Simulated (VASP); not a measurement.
Set up this calculation in VASP 6.6.1, as the native input.

```yaml
Task: single point
Functional: LDA
Potentials_or_basis: VASP PAW LDA potentials, release 64 (Mg, Cd, S)
Cutoff: 600 eV
k_mesh: 4 × 4 × 4
Occupations: gaussian, width 0.01 eV
Spin: no spin polarisation
Dipole_correction: no
Further_INCAR_settings: ALGO = Normal; EDIFF = 1e-06; NBANDS = 21
```

The structure of MgCdS2 lies in POSCAR:

```
MgCdS2
1.0
    2.0409297420      1.1783313359      6.6561560495
   -2.0409297420      1.1783313359      6.6561560495
    0.0000000000     -2.3566626719      6.6561560495
Mg Cd S
1 1 2
Direct
    1.0009461780      0.0009461780      0.0009461780
    0.4990168109      0.4990168109      0.4990168109
    0.3716237048      0.3716237048      0.3716237048
    0.8784133063      0.8784133063      0.8784133063
```

The input as run:

INCAR

```
PREC = Accurate
ENCUT = 600
EDIFF = 1E-6
ISMEAR = 0
SIGMA = 0.01
LREAL = F
LASPH = T
NELM = 120
ALGO = Normal
ISIF = 2
LWAVE = F
LCHARG = F
NBANDS = 21
GGA_COMPAT = F
```

KPOINTS

```
regular mesh
0
Gamma
  4 4 4
```

Potentials or basis: VASP PAW LDA potentials, release 64 (Mg, Cd, S).

The run is started by

```bash
$ cat potpaw_LDA.64/Mg/POTCAR potpaw_LDA.64/Cd/POTCAR potpaw_LDA.64/S/POTCAR > POTCAR
$ mpirun -np 1 vasp_std > vasp.out
```

Results of the run:

* Pressure: -3.0 GPa
* Largest force: 0.117 eV/Å
* Band gap on the k mesh: 1.67 eV

Caveat: the k points lie up to 0.45 Å⁻¹ apart.

Wall time 2.6 min on 1 thread of Intel Xeon 8259CL, with other jobs on the host, peak memory 0.33 GiB.
